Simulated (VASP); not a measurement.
# Fe: single point with PBEsol

Fe:

```
Fe
1.0
     2.43416    0.00000    0.00000
    -1.21708    2.10804    0.00000
     0.00000    0.00000    3.72668
Fe
2
Cartesian
  0.0000 1.4054 0.9317
  1.2171 0.7027 2.7950
```

This cell differs from its parent crystal: zz strain of -3 %.

```yaml
Program: VASP 6.6.1
Task: single point
Functional: PBEsol
Potentials_or_basis: VASP PAW PBE potentials, release 64 (Fe)
Cutoff: 520 eV
k_mesh: 17 × 17 × 10
Occupations: fermi-dirac, width 0.08 eV
Spin: no spin polarisation
Dipole_correction: no
Further_INCAR_settings: ALGO = Normal; EDIFF = 1e-06; NBANDS = 15
```

| Property | Result |
| --- | --- |
| Pressure | 9.3 GPa |
| Band gap on the k mesh | zero (bands 8 and 9 overlap by 1.98 eV) |

Stress tensor (GPa, compression positive):
```
 3.67  0.00  0.00
 0.00  3.67  0.00
 0.00  0.00 20.59
```

Levels at points of the mesh, in eV from the Fermi level:
| k point | band 4 | band 5 | band 6 | band 7 | band 8 | band 9 | band 10 | band 11 | band 12 | band 13 |
| --- | --- | --- | --- | --- | --- | --- | --- | --- | --- | --- |
| (0.00, 0.00, 0.00) | -1.86 | -1.46 | -1.28 | -1.28 | -1.10 | -1.10 | 0.79 | 0.79 | 0.98 | 9.89 |
| (0.00, 0.00, 0.50) | -2.12 | -2.05 | -2.05 | -2.05 | -2.05 | 0.38 | 0.38 | 0.38 | 0.38 | 18.68 |

Wall time 72 s on 1 thread of Intel Xeon 8259CL, on a shared host, peak memory 0.16 GiB.

Caveat: the cell differs from its parent crystal (zz strain of -3 %); the cell stands under pressure; the PAW data sets were made with another functional, which shifts forces and pressure a little; the run has no spin polarisation. Spin polarisation is off, so any magnetic state and its effect on volume and gap are missing.
